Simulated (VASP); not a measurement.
## Si5C: single point with PBE

Si5C:

```
CELL_PARAMETERS angstrom
4.57356 0.00000 0.00000
-2.28678 3.96082 0.00000
0.00000 0.00000 4.90168
ATOMIC_POSITIONS crystal
Si 0.66667 0.00000 0.00000
Si 0.33333 0.33333 0.00000
Si 0.00000 0.66667 0.00000
Si 0.66667 0.33333 0.50000
Si 0.33333 0.66667 0.50000
C 0.00000 0.00000 0.50000
```

```json
{"Program": "VASP 6.6.1", "Task": "single point", "Functional": "PBE", "Potentials or basis": "VASP PAW PBE potentials, release 64 (Si, C)", "Cutoff": "520 eV", "k mesh": "6 × 6 × 4", "Occupations": "gaussian, width 0.1 eV", "Spin": "no spin polarisation"}
```

- Pressure: -9.8 GPa
- Largest force: 0.100 eV/Å
- Band gap on the k mesh: zero (bands 12 and 13 overlap by 4.14 eV)

Forces on the atoms (eV/Å):
```
Si   0.100  0.000  0.000
Si  -0.050 -0.087  0.000
Si  -0.050  0.087  0.000
Si   0.000  0.000  0.000
Si   0.000  0.000  0.000
C    0.000  0.000  0.000
```

Stress tensor (GPa, compression positive):
```
 -9.62   0.00   0.00
  0.00  -9.62   0.00
  0.00   0.00 -10.07
```

Levels at points of the mesh, in eV from the Fermi level:
```
           k point  band 10  band 11  band 12  band 13  band 14  band 15
(0.00, 0.00, 0.00)    -1.80    -0.80    -0.80     0.11     0.11     0.17
(0.50, 0.00, 0.00)    -2.38    -1.03     0.69     0.82     1.01     1.34
(0.00, 0.00, 0.50)    -3.34    -3.08    -3.08    -2.74    -2.74    -0.91
(0.50, 0.00, 0.50)     0.53     0.73     1.40     1.77     2.13     2.35
```

Wall time 15 s on 1 thread of Intel(R) Xeon(R) 6975P-C (Granite Rapids) (shared host), peak memory 0.2 GiB.

Caveat: the cell stands under tension.
